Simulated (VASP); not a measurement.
I: single point with r2SCAN

Crystal: I.

```
CELL_PARAMETERS angstrom
3.72297 -2.28088 0.00000
3.72297 2.28088 0.00000
0.00000 0.00000 9.78297
ATOMIC_POSITIONS crystal
I 0.83996 0.16004 0.87943
I 0.33996 0.66004 0.62057
I 0.16004 0.83996 0.12057
I 0.66004 0.33996 0.37943
```

| Item | Value |
| --- | --- |
| Program | VASP 6.6.1 |
| Task | single point |
| Functional | r2SCAN |
| Potentials or basis | VASP PAW PBE potentials, release 64 (I) |
| Cutoff | 520 eV |
| k mesh | 8 × 8 × 4 |
| Occupations | gaussian, width 0.02 eV |
| Spin | no spin polarisation |
| Dipole correction | no |
| Further INCAR settings | ALGO = Normal; EDIFF = 1e-07; NBANDS = 22 |

| Item | Value |
| --- | --- |
| Pressure | 0.5 GPa |
| Largest force | 0.006 eV/Å |
| Band gap on the k mesh | 1.18 eV (least direct gap 1.32 eV) |

Forces on the atoms (eV/Å):
```
I    0.000 -0.004  0.004
I    0.000 -0.004 -0.004
I    0.000  0.004 -0.004
I    0.000  0.004  0.004
```

Levels at points of the mesh, in eV from the valence-band top:
```csv
k point,band 10,band 11,band 12,band 13,band 14,band 15,band 16,band 17,band 18,band 19
"(0.00, 0.00, 0.00)",-1.33,-1.10,-0.66,-0.33,0.00,1.32,2.22,5.49,5.80,6.03
"(0.50, 0.00, 0.00)",-1.80,-1.55,-1.55,-0.70,-0.70,2.35,2.35,5.76,5.76,7.79
"(0.50, 0.50, 0.00)",-2.19,-1.80,-1.50,-0.87,-0.44,1.18,1.92,5.33,6.35,6.46
"(0.00, 0.00, 0.50)",-1.29,-0.94,-0.94,-0.14,-0.14,1.60,1.60,6.15,6.15,6.43
"(0.50, 0.00, 0.50)",-1.86,-0.92,-0.92,-0.02,-0.02,1.56,1.56,6.18,6.18,6.83
"(0.50, 0.50, 0.50)",-1.91,-1.23,-1.23,-1.17,-1.17,1.39,1.39,6.33,6.33,7.43
```

Wall time 5.8 min on 1 thread of Intel(R) Xeon(R) 6975P-C (Granite Rapids), with other jobs on the host, peak memory 0.4 GiB.

Caveat: the PAW data sets were made with another functional, which shifts forces and pressure a little; spin-orbit coupling is left out, which moves the levels of the heavy elements. A k mesh can miss the band edges.
